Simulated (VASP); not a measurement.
# PbSe2 (P-1) in VASP: single point with PBEsol

Aim: the single point of PbSe2 with PBEsol.

All numbers are computed with VASP 6.6.1; they aren't measurements. Logs are shortened: lines on timing, memory, paths and dates and some standing lists are left out, and cuts for length are marked.

### 1 The cell of the first run

The typed cell holds 6 atoms: a = 4.851 Å, b = 11.321 Å, c = 4.851 Å, α = 53.09°, β = 71.68°, γ = 52.94°.

### 2 Single point, PBEsol

INCAR reads:

```
  ALGO = Normal
  EDIFF = 1E-7
  ENCUT = 520
  GGA = PS
  ISIF = 2
  ISMEAR = -1
  LASPH = T
  LCHARG = T
  LELF = T
  LREAL = F
  LVHAR = T
  LWAVE = F
  NBANDS = 35
  NELM = 60
  PREC = Accurate
  SIGMA = 0.05
```

KPOINTS reads:

```
k-points
0
Gamma
  4 4 4
```

POSCAR reads:

```
PbSe2
1.0
    0.0274860910      2.6830726332      4.0411515522
    7.9971292305      0.1863865488      8.0114764483
    4.0410416256      2.6839393128      0.0207557039
Pb Se
2 4
Direct
    0.0002927429      0.0003563294     -0.0032852280
    0.0002504132      0.5003622081     -0.0032969921
    0.2506456655      0.1226114379      0.2477360596
    0.7499196491      0.3781095449      0.7456848477
    0.2506887880      0.6226035024      0.2477135314
    0.7498757538      0.8781176921      0.7457079011
```

Potentials or basis: VASP PAW PBE potentials, release 64 (Pb_d, Se).

The run is started by

```bash
$ cat potpaw_PBE.64/Pb_d/POTCAR potpaw_PBE.64/Se/POTCAR > POTCAR
$ mpirun -np 1 vasp_std > vasp.out
```

OUTCAR:

```text
EDIFF = 1E-7
   ENCUT = 520
   GGA = PS
   ISIF = 2
   ISMEAR = -1
   LASPH = T
   LREAL = F
   NELM = 60
   PREC = Accurate

 ion  position               nearest neighbor table
   1  0.000  0.000  0.997-   4 3.11   5 3.11   6 3.13   3 3.13   3 3.13   6 3.13   3 3.14   6 3.14

   2  0.000  0.500  0.997-   3 3.11   6 3.11   5 3.13   4 3.13   4 3.13   5 3.13   4 3.14   5 3.14

   3  0.251  0.123  0.248-   6 2.63   4 2.64   2 3.11   1 3.13   1 3.13   1 3.14
   4  0.750  0.378  0.746-   5 2.63   3 2.64   1 3.11   2 3.13   2 3.13   2 3.14
   5  0.251  0.623  0.248-   4 2.63   6 2.64   1 3.11   2 3.13   2 3.13   2 3.14
   6  0.750  0.878  0.746-   3 2.63   5 2.64   2 3.11   1 3.13   1 3.13   1 3.14

  LATTYP: Found a triclinic cell.
 ALAT       =     4.8508288063
 B/A-ratio  =     1.1711119593
 C/A-ratio  =     1.5682592964
 COS(alpha) =     0.0026763285
 COS(beta)  =     0.0587717748
 COS(gamma) =     0.5854935934

  Lattice vectors:

 A1 = (   0.0274860910,   2.6830726332,   4.0411515522)
 A2 = (  -4.0135555346,  -0.0008666796,   4.0203958483)
 A3 = (   3.9286015139,  -5.1806253972,   3.9495691922)

Analysis of symmetry for initial positions (statically):
=====================================================================
 Subroutine PRICEL returns:
 Original cell was already a primitive cell.

 Routine SETGRP: Setting up the symmetry group for a
 triclinic supercell.

 Subroutine GETGRP returns: Found  1 space group operations
 (whereof  1 operations were pure point group operations)
 out of a pool of  2 trial point group operations.

The static configuration has the point symmetry C_1 .

Analysis of symmetry for dynamics (positions and initial velocities):
=====================================================================
 Subroutine PRICEL returns:
 Original cell was already a primitive cell.

 Routine SETGRP: Setting up the symmetry group for a
 triclinic supercell.

 Subroutine GETGRP returns: Found  1 space group operations
 (whereof  1 operations were pure point group operations)
 out of a pool of  2 trial point group operations.

The dynamic configuration has the point symmetry C_1 .

 Subroutine INISYM returns: Found  1 space group operations
 (whereof  1 operations are pure point group operations),
 and found     1 'primitive' translations

----------------------------------------------------------------------------------------

                                     Primitive cell

  volume of cell :     169.5222

  direct lattice vectors                    reciprocal lattice vectors
     0.027486091  2.683072633  4.041151552    -0.126817917  0.189997123  0.122170535
     7.997129230  0.186386549  8.011476448     0.063652540 -0.096328944  0.063523476
     4.041041626  2.683939313  0.020755704     0.122356606  0.189340473 -0.126542482

  length of vectors
     4.850828806 11.321332552  4.851183201     0.259050826  0.131780663  0.258522636

  position of ions in fractional coordinates (direct lattice)
     0.000292743  0.000356329  0.996714772
     0.000250413  0.500362208  0.996703008
     0.250645666  0.122611438  0.247736060
     0.749919649  0.378109545  0.745684848
     0.250688788  0.622603502  0.247713531
     0.749875754  0.878117692  0.745707901

  ion indices of the primitive-cell ions
   primitive index   ion index
                 1           1
                 2           2
                 3           3
                 4           4
                 5           5
                 6           6

----------------------------------------------------------------------------------------

 KPOINTS: k-points

Automatic generation of k-mesh.
 Grid dimensions read from file:
 generate k-points for:    4    4    4

 Generating k-lattice:

  Cartesian coordinates                     Fractional coordinates (reciprocal lattice)
    -0.031704479  0.047499281  0.030542634     0.250000000  0.000000000  0.000000000
     0.015913135 -0.024082236  0.015880869     0.000000000  0.250000000 -0.000000000
     0.030589152  0.047335118 -0.031635620     0.000000000  0.000000000  0.250000000

  Length of vectors
     0.064762707  0.032945166  0.064630659

  Shift w.r.t. Gamma in fractional coordinates (k-lattice)
     0.000000000  0.000000000  0.000000000

 Subroutine IBZKPT returns following result:
 ===========================================

 Found     36 irreducible k-points:

 Following reciprocal coordinates:
            Coordinates               Weight
  0.000000  0.000000  0.000000      1.000000
  0.250000  0.000000 -0.000000      2.000000
  0.500000  0.000000 -0.000000      1.000000
  0.000000  0.250000  0.000000      2.000000
  0.250000  0.250000 -0.000000      2.000000
  0.500000  0.250000 -0.000000      2.000000
[... 16 lines left out ...]
  0.000000 -0.250000  0.250000      2.000000
  0.250000 -0.250000  0.250000      2.000000
 [... further k-points ...]
   k-points           NKPTS =     36   k-points in BZ     NKDIM =     36   number of bands    NBANDS=     35
   number of dos      NEDOS =    301   number of ions     NIONS =      6
   total plane-waves  NPLWV = 108864
   dimension x,y,z NGX =    36 NGY =   84 NGZ =   36
   dimension x,y,z NGXF=    72 NGYF=  168 NGZF=   72
   ions per type =               2   4
   NGX,Y,Z   is equivalent  to a cutoff of  12.34, 12.33, 12.34 a.u.
   NGXF,Y,Z  is equivalent  to a cutoff of  24.68, 24.67, 24.67 a.u.
 SYSTEM =  unknown system
   PREC   = accura    normal or accurate (medium, high low for compatibility)
   ISTART =      0    job   : 0-new  1-cont  2-samecut
   ICHARG =      2    charge: 1-file 2-atom 10-const
   ISPIN  =      1    spin polarized calculation?
   LNONCOLLINEAR =      F non collinear calculations
   LSORBIT =      F    spin-orbit coupling
   LASPH  =      T    aspherical Exc in radial PAW
   ENCUT  =  520.0 eV  38.22 Ry    6.18 a.u.   9.02 21.05  9.02*2*pi/ulx,y,z
   NELM   =     60;   NELMIN=  2; NELMDL= -5     # of ELM steps
   EDIFF  = 0.1E-06   stopping-criterion for ELM
   LREAL  =      F    real-space projection
   EDIFFG = 0.1E-05   stopping-criterion for IOM
   NSW    =      0    number of steps for IOM
   IBRION =     -1    ionic relax: 0-MD 1-quasi-New 2-CG
   NFREE  =      0    steps in history (QN), initial steepest desc. (CG)
   ISIF   =      2    stress and relaxation
   ISYM   =      2    0-nonsym 1-usesym 2-fastsym
   POTIM  = 0.5000    time-step for ionic-motion
   TEBEG  =    0.0;   TEEND  =   0.0 temperature during run
   PSTRESS=    0.0 pullay stress
   NELECT =      52.0000    total number of electrons
   NUPDOWN=      -1.0000    fix difference up-down
   EMIN   =  10.00;   EMAX   =-10.00  energy-range for DOS
   EFERMI =   0.00;   METHOD = LEGACY
   ISMEAR =    -1;   SIGMA  =   0.05  broadening in eV -4-tet -1-fermi 0-gaus
   EFERMI_NEDOS =   21; number of points for ismear=-14 and -15
   IALGO  =     38    algorithm
   IMIX   =      4    mixing-type and parameters
     AMIX     =   0.40;   BMIX     =  1.00
     AMIX_MAG =   1.60;   BMIX_MAG =  1.00
  volume/ion in A,a.u.               =      28.25       190.67
  Fermi-wavevector in a.u.,A,eV,Ry     =   1.104080  2.086408 16.585395  1.218992
  Thomas-Fermi vector in A             =   2.240547
   LORBIT       =      0    0 simple, 1 ext, 2 COOP (PROOUT), +10 PAW based schemes
   GGA     = PS    functional components
   LHFCALC =     F    Hartree Fock is set to
   AEXX    =    0.0000 exact exchange contribution
   IVDW    =     0    specifies the selected vdW correction
   LEPSILON=     F    determine dielectric tensor
   LRPA    =     F    only Hartree local field effects (RPA)
 non-spin polarized calculation
  energy-cutoff  :      520.00
  volume of cell :      169.52
 maximum number of plane-waves:      4592
   NGX = 19   NGY = 41   NGZ = 19

 number of electron      51.9999999 magnetization

 Free energy of the ion-electron system (eV)
  ---------------------------------------------------
  ext. energy  EPLUGINS =         0.00000000
  ---------------------------------------------------
  free energy    TOTEN  =       -24.82739426 eV

  energy without entropy =      -24.81208721  energy(sigma->0) =      -24.81974074

 E-fermi :   4.0822     XC(G=0):  -9.4307

 val. band max:        4.0509755688   @ k =  -0.2500   0.2500   0.5000
 cond. band min:       4.0918485003   @ k =   0.5000   0.2500   0.2500
 fundamental gap:      0.0408729315
 Fermi energy:         4.0822443128

 k-point     1 :       0.0000    0.0000    0.0000
  band No.  band energies     occupation
      1     -12.7086      2.00000
      2     -12.6640      2.00000
      3     -12.6598      2.00000
      4     -12.6529      2.00000
      5     -12.6508      2.00000
      6     -12.6490      2.00000
[... 27 lines left out ...]
     34       8.9127      0.00000
     35       9.2945      0.00000

 k-point     2 :       0.2500    0.0000   -0.0000
  band No.  band energies     occupation
      1     -12.6871      2.00000
      2     -12.6809      2.00000
      3     -12.6603      2.00000
      4     -12.6561      2.00000
      5     -12.6478      2.00000
      6     -12.6470      2.00000
[... 27 lines left out ...]
     34       7.9587      0.00000
     35       9.5326      0.00000

 k-point     3 :       0.5000    0.0000   -0.0000
  band No.  band energies     occupation
      1     -12.7049      2.00000
      2     -12.6735      2.00000
      3     -12.6644      2.00000
      4     -12.6518      2.00000
      5     -12.6474      2.00000
      6     -12.6463      2.00000
[... 27 lines left out ...]
     34       9.0575      0.00000
     35       9.3041      0.00000
[... 723 lines left out ...]
 k-point    23 :       0.0000   -0.2500    0.2500
  band No.  band energies     occupation
      1     -12.6899      2.00000
      2     -12.6736      2.00000
      3     -12.6620      2.00000
      4     -12.6571      2.00000
      5     -12.6484      2.00000
      6     -12.6479      2.00000
[... 27 lines left out ...]
     34       8.5341      0.00000
     35       9.4386      0.00000

 k-point    24 :       0.2500   -0.2500    0.2500
  band No.  band energies     occupation
      1     -12.7331      2.00000
      2     -12.6843      2.00000
      3     -12.6538      2.00000
      4     -12.6504      2.00000
      5     -12.6479      2.00000
      6     -12.6465      2.00000
[... 27 lines left out ...]
     34       9.5622      0.00000
     35       9.6751      0.00000

 [... further k-points ...]
[... 5 lines left out ...]
  --------------------------------------------------------------------------------------
  -------------------------------------------------------------------------------------
  Total        0.0406725      0.0766448      0.0323900      0.0013424      0.0055151      0.0021857
  in kB        0.3844016      0.7243806      0.3061225      0.0126871      0.0521240      0.0206569
  external PRESSURE =       0.4716349 kB  Pullay stress =       0.0000000 kB

 VOLUME and BASIS-vectors are now :
 -----------------------------------------------------------------------------
  energy-cutoff  :      520.00
  volume of cell :      169.52
      direct lattice vectors                 reciprocal lattice vectors
     0.027486091  2.683072633  4.041151552    -0.126817917  0.189997123  0.122170535
     7.997129230  0.186386549  8.011476448     0.063652540 -0.096328944  0.063523476
     4.041041626  2.683939313  0.020755704     0.122356606  0.189340473 -0.126542482

 POSITION                                       TOTAL-FORCE (eV/Angst)
 -----------------------------------------------------------------------------------
      4.03062      2.67597      0.02473         0.000045      0.000074     -0.000142
      8.02919      2.76902      4.03034         0.000025      0.000221      0.000327
      1.98854      1.36026      2.00034        -0.001344     -0.000756     -0.000665
      6.05775      4.08394      6.07523         0.001313      0.000608      0.000569
      5.98695      1.45351      6.00619        -0.001080     -0.001259     -0.000910
     10.05647      4.17708     10.08086         0.001041      0.001113      0.000821
 -----------------------------------------------------------------------------------
    total drift:                                0.000034      0.000170      0.000085

  FREE ENERGIE OF THE ION-ELECTRON SYSTEM (eV)
  ---------------------------------------------------
  free  energy   TOTEN  =       -24.8273942606 eV

  energy  without entropy=      -24.8120872106  energy(sigma->0) =      -24.81974074
```

Wall time 3.4 min (1 thread of Intel Xeon Platinum 8488C (Sapphire Rapids), shared host); peak memory 0.41 GiB.

Results:

```
Free energy            : -24.8274 eV
Pressure               : 0.0 GPa
Band gap on the k mesh : zero (band 26 reaches 4.27 eV, above the bottom of band 27 at 3.54 eV)
```

Caveat: the k points lie up to 0.41 Å⁻¹ apart; the PAW data sets were made with another functional, which shifts forces and pressure a little; spin-orbit coupling is left out, which moves the levels of the heavy elements.
